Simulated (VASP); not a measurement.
# ZrAl14 in VASP: single point with PBE

Aim: the single point of ZrAl14 with PBE.

Everything below comes from runs of VASP 6.6.1. Logs are shortened: lines on timing, memory, paths and dates and some standing lists are left out, and cuts for length are marked.

### Step 1. The cell of the first run

The cell holds a slab with vacuum, 15 atoms: a = 4.949 Å, b = 4.949 Å, c = 21.332 Å, α = 90.00°, β = 90.00°, γ = 120.00°.

### Step 2. Single point, PBE

INCAR reads:

```
  ALGO = Normal
  DIPOL = 0.5 0.5 0.500
  EDIFF = 1E-6
  ENCUT = 400
  GGA = PE
  GGA_COMPAT = False
  IDIPOL = 3
  ISIF = 2
  ISMEAR = 1
  LASPH = True
  LCHARG = False
  LDIPOL = True
  LREAL = False
  LWAVE = False
  NBANDS = 40
  NELM = 120
  NELMDL = -8
  PREC = Accurate
  SIGMA = 0.1
```

KPOINTS reads:

```
k-points
0
Gamma
  9 9 1
```

POSCAR reads:

```
ZrAl14
1.0
    4.2859434196      2.4744905870      0.0000000000
   -4.2859434196      2.4744905870      0.0000000000
    0.0000000000      0.0000000000     21.3318960797
Al Zr
14 1
Direct
    0.0000000000      0.0000000000      0.2830899778
    0.3333333333      0.6666666667      0.2846032170
    0.6666666667      0.3333333333      0.2846032170
    0.3310286096      1.0000000000      0.3926748093
    0.6689713904      0.6689713904      0.3926748093
    0.0000000000      0.3310286096      0.3926748093
    0.6719419572      1.0000000000      0.4999405064
    0.0000000000      0.6719419572      0.4999405064
    0.3280580428      0.3280580428      0.4999405064
    0.3333333333      0.6666666667      0.6034822422
    0.6666666667      0.3333333333      0.6034822422
    0.3946840691      1.0000000000      0.7156529107
    0.6053159309      0.6053159309      0.7156529107
    0.0000000000      0.3946840691      0.7156529107
    0.0000000000      0.0000000000      0.6159202885
```

Potentials or basis: VASP PAW PBE potentials, release 64 (Al, Zr_sv).

On the command line:

```
> cat potpaw_PBE.64/Al/POTCAR potpaw_PBE.64/Zr_sv/POTCAR > POTCAR
> mpirun -np 1 vasp_std > vasp.out
```

OUTCAR:

```text
EDIFF = 1E-6
   ENCUT = 400
   GGA = PE
   ISIF = 2
   ISMEAR = 1
   LASPH = True
   LREAL = False
   NELM = 120
   NELMDL = -8
   PREC = Accurate

 ion  position               nearest neighbor table
   1  0.000  0.000  0.283-   5 2.85   4 2.85   6 2.85   3 2.86   2 2.86   2 2.86   3 2.86   3 2.86
                             2 2.86
   2  0.333  0.667  0.285-   4 2.84   6 2.84   5 2.84   3 2.86   3 2.86   3 2.86   1 2.86   1 2.86
                             1 2.86
   3  0.667  0.333  0.285-   6 2.84   4 2.84   5 2.84   2 2.86   2 2.86   2 2.86   1 2.86   1 2.86
                             1 2.86
   4  0.331  0.000  0.393-   8 2.81   9 2.81   5 2.84   6 2.84   2 2.84   3 2.84   7 2.84   1 2.85
                             5 2.87   6 2.87   6 2.87   5 2.87
   5  0.669  0.669  0.393-   7 2.81   8 2.81   4 2.84   6 2.84   2 2.84   3 2.84   9 2.84   1 2.85
                             4 2.87   6 2.87   6 2.87   4 2.87
   6  0.000  0.331  0.393-   7 2.81   9 2.81   5 2.84   4 2.84   3 2.84   2 2.84   8 2.84   1 2.85
                             5 2.87   4 2.87   4 2.87   5 2.87
   7  0.672  0.000  0.500-  11 2.76  10 2.76   6 2.81   5 2.81   9 2.81   8 2.81   4 2.84   9 2.88
                             8 2.88   8 2.88   9 2.88  15 2.96
   8  0.000  0.672  0.500-  10 2.76  11 2.76   4 2.81   5 2.81   9 2.81   7 2.81   6 2.84   9 2.88
                             7 2.88   7 2.88   9 2.88  15 2.96
   9  0.328  0.328  0.500-  10 2.76  11 2.76   4 2.81   6 2.81   8 2.81   7 2.81   5 2.84   7 2.88
                             8 2.88   7 2.88   8 2.88  15 2.96
  10  0.333  0.667  0.603-   8 2.76   7 2.76   9 2.76  12 2.84  14 2.84  13 2.84  11 2.86  11 2.86
                            11 2.86  15 2.87  15 2.87  15 2.87
  11  0.667  0.333  0.603-   7 2.76   8 2.76   9 2.76  14 2.84  12 2.84  13 2.84  10 2.86  10 2.86
                            10 2.86  15 2.87  15 2.87  15 2.87
  12  0.395  0.000  0.716-  14 2.63  14 2.63  13 2.63  13 2.63  10 2.84  11 2.84  15 2.89
  13  0.605  0.605  0.716-  12 2.63  14 2.63  12 2.63  14 2.63  10 2.84  11 2.84  15 2.89
  14  0.000  0.395  0.716-  12 2.63  12 2.63  13 2.63  13 2.63  11 2.84  10 2.84  15 2.89
  15  0.000  0.000  0.616-  10 2.87  11 2.87  11 2.87  10 2.87  11 2.87  10 2.87  13 2.89  12 2.89
                            14 2.89   9 2.96   7 2.96   8 2.96

  LATTYP: Found a hexagonal cell.
 ALAT       =     4.9489811741
 C/A-ratio  =     4.3103611288

  Lattice vectors:

 A1 = (   4.2859434196,   2.4744905870,   0.0000000000)
 A2 = (  -4.2859434196,   2.4744905870,   0.0000000000)
 A3 = (   0.0000000000,   0.0000000000,  21.3318960797)

Analysis of symmetry for initial positions (statically):
=====================================================================
 Subroutine PRICEL returns:
 Original cell was already a primitive cell.

 Routine SETGRP: Setting up the symmetry group for a
 hexagonal supercell.

 Subroutine GETGRP returns: Found  6 space group operations
 (whereof  6 operations were pure point group operations)
 out of a pool of 24 trial point group operations.

The static configuration has the point symmetry C_3v.

Analysis of symmetry for dynamics (positions and initial velocities):
=====================================================================
 Subroutine PRICEL returns:
 Original cell was already a primitive cell.

 Routine SETGRP: Setting up the symmetry group for a
 hexagonal supercell.

 Subroutine GETGRP returns: Found  6 space group operations
 (whereof  6 operations were pure point group operations)
 out of a pool of 24 trial point group operations.

The dynamic configuration has the point symmetry C_3v.

 Subroutine INISYM returns: Found  6 space group operations
 (whereof  6 operations are pure point group operations),
 and found     1 'primitive' translations

----------------------------------------------------------------------------------------

                                     Primitive cell

  volume of cell :     452.4720

  direct lattice vectors                    reciprocal lattice vectors
     4.285943420  2.474490587  0.000000000     0.116660429  0.202061791  0.000000000
[... 65 lines left out ...]
 Found     12 irreducible k-points:

 Following reciprocal coordinates:
            Coordinates               Weight
  0.000000  0.000000  0.000000      1.000000
  0.111111  0.000000  0.000000      6.000000
  0.222222  0.000000  0.000000      6.000000
  0.333333 -0.000000  0.000000      6.000000
  0.444444  0.000000  0.000000      6.000000
  0.111111  0.111111  0.000000      6.000000
  0.222222  0.111111  0.000000     12.000000
  0.333333  0.111111  0.000000     12.000000
  0.444444  0.111111  0.000000      6.000000
  0.222222  0.222222  0.000000      6.000000
  0.333333  0.222222  0.000000     12.000000
  0.333333  0.333333  0.000000      2.000000
   k-points           NKPTS =     12   k-points in BZ     NKDIM =     12   number of bands    NBANDS=     40
   number of dos      NEDOS =    301   number of ions     NIONS =     15
   total plane-waves  NPLWV = 143360
   dimension x,y,z NGX =    32 NGY =   32 NGZ =  140
   dimension x,y,z NGXF=    64 NGYF=   64 NGZF=  280
   ions per type =              14   1
   NGX,Y,Z   is equivalent  to a cutoff of  10.75, 10.75, 10.91 a.u.
   NGXF,Y,Z  is equivalent  to a cutoff of  21.50, 21.50, 21.82 a.u.
 SYSTEM =  unknown system
   PREC   = accura    normal or accurate (medium, high low for compatibility)
   ISTART =      0    job   : 0-new  1-cont  2-samecut
   ICHARG =      2    charge: 1-file 2-atom 10-const
   ISPIN  =      1    spin polarized calculation?
   LNONCOLLINEAR =      F non collinear calculations
   LSORBIT =      F    spin-orbit coupling
   LASPH  =      T    aspherical Exc in radial PAW
   ENCUT  =  400.0 eV  29.40 Ry    5.42 a.u.   8.07  8.07 34.79*2*pi/ulx,y,z
   NELM   =    120;   NELMIN=  2; NELMDL= -8     # of ELM steps
   EDIFF  = 0.1E-05   stopping-criterion for ELM
   LREAL  =      F    real-space projection
   EDIFFG = 0.1E-04   stopping-criterion for IOM
   NSW    =      0    number of steps for IOM
   IBRION =     -1    ionic relax: 0-MD 1-quasi-New 2-CG
   NFREE  =      0    steps in history (QN), initial steepest desc. (CG)
   ISIF   =      2    stress and relaxation
   ISYM   =      2    0-nonsym 1-usesym 2-fastsym
   POTIM  = 0.5000    time-step for ionic-motion
   TEBEG  =    0.0;   TEEND  =   0.0 temperature during run
   PSTRESS=    0.0 pullay stress
   NELECT =      54.0000    total number of electrons
   NUPDOWN=      -1.0000    fix difference up-down
   EMIN   =  10.00;   EMAX   =-10.00  energy-range for DOS
   EFERMI =   0.00;   METHOD = LEGACY
   ISMEAR =     1;   SIGMA  =   0.10  broadening in eV -4-tet -1-fermi 0-gaus
   EFERMI_NEDOS =   21; number of points for ismear=-14 and -15
   IALGO  =     38    algorithm
   IMIX   =      4    mixing-type and parameters
     AMIX     =   0.40;   BMIX     =  1.00
     AMIX_MAG =   1.60;   BMIX_MAG =  1.00
  volume/ion in A,a.u.               =      30.16       203.56
  Fermi-wavevector in a.u.,A,eV,Ry     =   0.806013  1.523144  8.839125  0.649657
  Thomas-Fermi vector in A             =   1.914366
   LORBIT       =      0    0 simple, 1 ext, 2 COOP (PROOUT), +10 PAW based schemes
   GGA     = PE    functional components
   LHFCALC =     F    Hartree Fock is set to
   AEXX    =    0.0000 exact exchange contribution
   IVDW    =     0    specifies the selected vdW correction
   LEPSILON=     F    determine dielectric tensor
   LRPA    =     F    only Hartree local field effects (RPA)
 non-spin polarized calculation
 Methfessel and Paxton  Order N= 1 SIGMA  =   0.10
  energy-cutoff  :      400.00
  volume of cell :      452.47
 maximum number of plane-waves:      8248
   NGX = 17   NGY = 17   NGZ = 69

 dipolmoment           0.000000      0.000000      0.024868 electrons x Angstroem

 number of electron      54.0000000 magnetization

 dipolmoment           0.000000      0.000000     -0.013137 electrons x Angstroem

 Free energy of the ion-electron system (eV)
  ---------------------------------------------------
  ext. energy  EPLUGINS =         0.00000000
  ---------------------------------------------------
  free energy    TOTEN  =       -59.51974952 eV

  energy without entropy =      -59.52659245  energy(sigma->0) =      -59.52203050

 E-fermi :   2.7939     XC(G=0):  -6.4855

 val. band max:        2.7776937223   @ k =   0.2222   0.1111   0.0000
 cond. band min:       2.8831938387   @ k =   0.2222   0.0000   0.0000
 fundamental gap:      0.1055001164
 Fermi energy:         2.7939198382

 k-point     1 :       0.0000    0.0000    0.0000
  band No.  band energies     occupation
      1     -45.3979      2.00000
      2     -23.6345      2.00000
      3     -23.5058      2.00000
      4     -23.5058      2.00000
      5      -7.9656      2.00000
      6      -7.0777      2.00000
[... 493 lines left out ...]
     38       6.0261      0.00000
     39       6.0261      0.00000
 [bands above 39 left out]

------------------------ aborting loop because EDIFF is reached ----------------------------------------

 vacuum level on the upper side and lower side of the slab       (xc-potential included)        -0.400        -0.265

  FORCE on cell =-STRESS in cart. coord.  units (eV):
  Direction    XX          YY          ZZ          XY          YZ          ZX
  --------------------------------------------------------------------------------------
  -------------------------------------------------------------------------------------
  Total        5.4196172      5.4196172     -0.0892237      0.0000000      0.0000000     -0.0000000
  in kB       19.1905535     19.1905535     -0.3159362      0.0000000      0.0000000     -0.0000000
  external PRESSURE =      12.6883903 kB  Pullay stress =       0.0000000 kB

 VOLUME and BASIS-vectors are now :
 -----------------------------------------------------------------------------
  energy-cutoff  :      400.00
  volume of cell :      452.47
      direct lattice vectors                 reciprocal lattice vectors
     4.285943420  2.474490587  0.000000000     0.116660429  0.202061791  0.000000000
    -4.285943420  2.474490587  0.000000000    -0.116660429  0.202061791  0.000000000
     0.000000000  0.000000000 21.331896080     0.000000000  0.000000000  0.046878158

 POSITION                                       TOTAL-FORCE (eV/Angst)
 -----------------------------------------------------------------------------------
      0.00000      0.00000      6.03885        -0.000000     -0.000000      0.000604
     -1.42865      2.47449      6.07113        -0.000000     -0.000000      0.000598
      1.42865      2.47449      6.07113        -0.000000     -0.000000      0.000598
      1.41877      0.81913      8.37650        -0.000156     -0.000090      0.001987
      0.00000      3.31073      8.37650        -0.000000      0.000180      0.001987
     -1.41877      0.81913      8.37650         0.000156     -0.000090      0.001987
      2.87991      1.66271     10.66468        -0.003215     -0.001856     -0.004583
     -2.87991      1.66271     10.66468         0.003215     -0.001856     -0.004583
      0.00000      1.62355     10.66468        -0.000000      0.003712     -0.004583
     -1.42865      2.47449     12.87342        -0.000000     -0.000000      0.005032
      1.42865      2.47449     12.87342        -0.000000     -0.000000      0.005032
      1.69159      0.97664     15.26623         0.004077      0.002354     -0.000440
      0.00000      2.99570     15.26623        -0.000000     -0.004708     -0.000440
     -1.69159      0.97664     15.26623        -0.004077      0.002354     -0.000440
      0.00000      0.00000     13.13875        -0.000000     -0.000000     -0.002755
 -----------------------------------------------------------------------------------
    total drift:                               -0.000000      0.000000      0.000203

  FREE ENERGIE OF THE ION-ELECTRON SYSTEM (eV)
  ---------------------------------------------------
  free  energy   TOTEN  =       -59.5197495203 eV

  energy  without entropy=      -59.5265924527  energy(sigma->0) =      -59.52203050

 vacuum level on the upper side and lower side of the slab         6.344         6.482
```

It took 4.6 min on 1 thread of Intel Xeon (Emerald Rapids), shared host; peak memory 0.42 GiB.

Results:

| Property | Result |
| --- | --- |
| Free energy | -59.5197 eV |
| Largest force | 0.006 eV/Å |
| Band gap on the k mesh | zero (bands 27 and 28 overlap by 1.15 eV) |

Forces on the atoms (eV/Å):
```
Al   0.000  0.000  0.001
Al   0.000  0.000  0.001
Al   0.000  0.000  0.001
Al   0.000  0.000  0.002
Al   0.000  0.000  0.002
Al   0.000  0.000  0.002
Al  -0.003 -0.002 -0.005
Al   0.003 -0.002 -0.005
Al   0.000  0.004 -0.005
Al   0.000  0.000  0.005
Al   0.000  0.000  0.005
Al   0.004  0.002  0.000
Al   0.000 -0.005  0.000
Al  -0.004  0.002  0.000
Zr   0.000  0.000 -0.003
```

Levels at points of the mesh, in eV from the Fermi level:
| k point | band 25 | band 26 | band 27 | band 28 | band 29 | band 30 |
| --- | --- | --- | --- | --- | --- | --- |
| (0.00, 0.00, 0.00) | -1.58 | -1.09 | -1.09 | -0.74 | -0.16 | -0.16 |

The gap in the log of VASP goes by the Fermi energy; the results here count the filled bands.